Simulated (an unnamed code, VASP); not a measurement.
**PbF2: VASP beside the unnamed code**

Contents of INCAR:

```
ALGO     = Normal         # electronic algorithm
EDIFF    = 1E-7           # SCF threshold, eV
ENCUT    = 520            # plane-wave cutoff, eV
GGA      = PE             # functional
ISIF     = 2              # what is computed and relaxed
ISMEAR   = -1             # smearing method
LASPH    = T              # aspherical terms in the spheres
LCHARG   = F              # write CHGCAR
LREAL    = F              # projectors in reciprocal space
LWAVE    = F              # write WAVECAR
NBANDS   = 21             # bands
NELM     = 80             # most SCF steps
PREC     = Accurate       # precision mode
SIGMA    = 0.02           # smearing width, eV
```

The input KPOINTS:

```
k-points
0
Gamma
  8 8 8
```

The input POSCAR:

```
PbF2
1.0
    0.0000000000      2.9604388914      2.9604388914
    3.0356340392      0.0000000000      2.9604388914
    3.0356340392      2.9604388914      0.0000000000
Pb F
1 2
Direct
    0.0000000000      0.0000000000      0.0000000000
    0.2500000000      0.2500000000      0.2500000000
    0.7500000000      0.7500000000      0.7500000000
```

Input for the unnamed code:

```yaml
crystal:
  lattice:
    - [0.0, 2.9604388914, 2.9604388914]
    - [3.0356340392, 0.0, 2.9604388914]
    - [3.0356340392, 2.9604388914, 0.0]
  atoms:
    - { symbol: Pb, position: [0.0, 0.0, 0.0] }
    - { symbol: F, position: [0.25, 0.25, 0.25] }
    - { symbol: F, position: [0.75, 0.75, 0.75] }
kpoints:
  mp_grid: { grid: [8, 8, 8] }
  band_path:
    path:
      - [0.0, 0.0, 0.0]
      - [0.5, 0.0, 0.5]
      - [0.625, 0.25, 0.625]
      - [0.375, 0.375, 0.75]
      - [0.5, 0.5, 0.5]
      - [0.5, 0.25, 0.75]
      - [0.213542, -0.5, -0.286458]
    npoints: 1
hamiltonian:
  xc: pbe
scf:
  occupations: { method: fermi_dirac, width: 0.02 }
  n_extra_bands: 4
output:
  forces: true
  stress: true
  eigenvalues: true
```

Change from the starting cell: uniaxial_x strain +2.5%.

Alike in both runs: task single point; functional PBE; k mesh 8 × 8 × 8; occupations fermi-dirac, width 0.02 eV; no spin polarisation.

|  | VASP | unnamed code |
| --- | --- | --- |
| version | VASP 6.6.1 | unnamed code |
| potentials or method | VASP PAW PBE potentials, release 64 (Pb_d, F) | plane waves, PAW |
| plane-wave cutoff (eV) | 520 | 420 |
| valence electrons in the cell | 28 | 28 |

```tsv
	VASP	unnamed code	unnamed code less VASP
gap on the k mesh at the Fermi level (eV)	4.37	4.37	+0.004
pressure (GPa)	0.8	1.0	+0.21
traceless stress, the component that is largest in VASP (GPa)	-0.90	-0.90	+0.002
```

Spin-orbit coupling is off throughout.

Run times:

- unnamed code: 1.2 s of wall time on 4 threads of an Arm Neoverse V1, started by `dft run input.yaml --threads 4 --pin off --max-ram 3686MiB --backend cpu --events-out ev --progress --plain --runs-dir out`.

Each run was timed once on a shared host, so it is rough. A run may also have computed things that aren't shown. The unnamed code was a development build. These times show the scale of the cost.
